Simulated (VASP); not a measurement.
# NiO: relaxation of shape and atoms at fixed volume with PBE

The system is NiO.

```
Ni O
1.0
     1.48026    0.85463    2.41724
    -1.48026    0.85463    2.41724
     0.00000   -1.70925    2.41724
Ni O
1 1
Cartesian
  1.4803 0.8546 2.4172
  0.0000 0.0000 3.6259
```

```json
{"Program": "VASP 6.6.1", "Task": "relaxation of shape and atoms at fixed volume", "Functional": "PBE", "Potentials or basis": "VASP PAW PBE potentials, release 64 (Ni, O)", "Cutoff": "600 eV", "k mesh": "14 × 14 × 14", "Occupations": "gaussian, width 0.05 eV", "Spin": "no spin polarisation", "Dipole correction": "no", "Further INCAR settings": "ALGO = Normal; EDIFF = 1e-06; IBRION = 2; EDIFFG = -0.01; NSW = 60; ISIF = 4"}
```

* Pressure after relaxing: -3.8 GPa
* Band gap on the k mesh: zero (bands 8 and 9 overlap by 2.79 eV)

Final structure:
```
CELL_PARAMETERS angstrom
1.48026 0.85463 2.41724
-1.48026 0.85463 2.41724
0.00000 -1.70925 2.41724
ATOMIC_POSITIONS crystal
Ni 0.00000 0.00000 0.00000
O 0.50000 0.50000 0.50000
```

Levels at points of the mesh, in eV from the Fermi level:
| k point | band 6 | band 7 | band 8 | band 9 | band 10 | band 11 |
| --- | --- | --- | --- | --- | --- | --- |
| (0.00, 0.00, 0.00) | -1.79 | -1.79 | -1.48 | -1.48 | 1.65 | 17.88 |
| (0.50, 0.00, 0.00) | -0.98 | -0.62 | 1.31 | 1.31 | 5.70 | 10.04 |
| (0.50, 0.50, 0.00) | -1.09 | -0.72 | -0.72 | -0.59 | 6.44 | 10.55 |

Run time: 8.8 s on 1 thread of Intel(R) Xeon(R) 6975P-C (Granite Rapids) (shared host), peak memory 0.15 GiB.

Caveat: the relaxation stopped at its first step, so nothing moved; the run has no spin polarisation; semilocal functionals often make such compounds metallic where correlation or magnetic order opens a gap, which also shifts bond lengths. Spin polarisation is off, so any magnetic state and its effect on volume and gap are missing.
